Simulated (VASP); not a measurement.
A run of VASP 6.6.1 is set up as follows.

The input INCAR:

```
  PREC = Accurate
  ENCUT = 520
  EDIFF = 1E-6
  ISMEAR = 0
  SIGMA = 0.02
  LREAL = F
  LASPH = T
  NELM = 120
  ALGO = Normal
  ISIF = 2
  LWAVE = F
  LCHARG = F
  GGA = PE
  NELECT = 64.0
  NBANDS = 46
  GGA_COMPAT = F
```

File KPOINTS:

```
Automatic mesh
0
Gamma
  3 3 3
```

POSCAR

```
HC16
1.0
    0.0000000000      3.5700000000      3.5700000000
    3.5700000000      0.0000000000      3.5700000000
    3.5700000000      3.5700000000      0.0000000000
C H
16 1
Direct
    0.0131273109     -0.0053810924     -0.0106026611
    0.1348610644      0.1190610644      0.1182280112
    0.0140637255     -0.0051802521      0.4919043417
    0.1392721289      0.1190359944      0.6161197479
    0.0169533613      0.4946838936     -0.0096287115
    0.1362438375      0.6206684874      0.1164239496
    0.0184130252      0.4928401961      0.4918774510
    0.1401410364      0.6216799720      0.6162707283
    0.5085448179     -0.0052689076     -0.0098991597
    0.6390072829      0.1087436975      0.1148638655
    0.5130334734     -0.0066522409      0.4927491597
    0.6407782913      0.1180455182      0.6173359944
    0.5021137255      0.4881086835     -0.0208728291
    0.6513798319      0.6314868347      0.1229148459
    0.5147661064      0.4959845938      0.5016913165
    0.6452149860      0.6206782913      0.6159161064
    0.5782578431      0.4067219888      0.2016763305
```

Potentials or basis: VASP PAW PBE potentials, release 64 (C, H).

Command:

```sh
$ cat potpaw_PBE.64/C/POTCAR potpaw_PBE.64/H/POTCAR > POTCAR
$ mpirun -np 1 vasp_std > vasp.out
```

Problem. Estimate the largest force.

Solution. 0.066 eV/Å.

Forces in eV/Å, atoms in the order of the input:
```
C   -0.003  0.025  0.044
C   -0.043 -0.017  0.005
C   -0.028  0.002 -0.013
C    0.011  0.041  0.026
C   -0.056 -0.015  0.003
C    0.004  0.024  0.042
C    0.009  0.039  0.029
C   -0.031  0.001 -0.013
C   -0.018 -0.053 -0.034
C    0.029  0.006  0.011
C    0.036  0.008 -0.001
C    0.002 -0.031 -0.041
C    0.017 -0.015  0.002
C    0.009 -0.026 -0.030
C   -0.004 -0.038 -0.041
C    0.042  0.010  0.008
H    0.023  0.040  0.001
```

Caveat: the k points lie up to 0.51 Å⁻¹ apart; the cell carries a net charge on a neutralising background, which shifts energy and pressure.

Cost: the PBE single point behind this (17 atoms in its input) took 50 s on one MPI rank of Intel Xeon 8481C. The host was shared with other jobs.
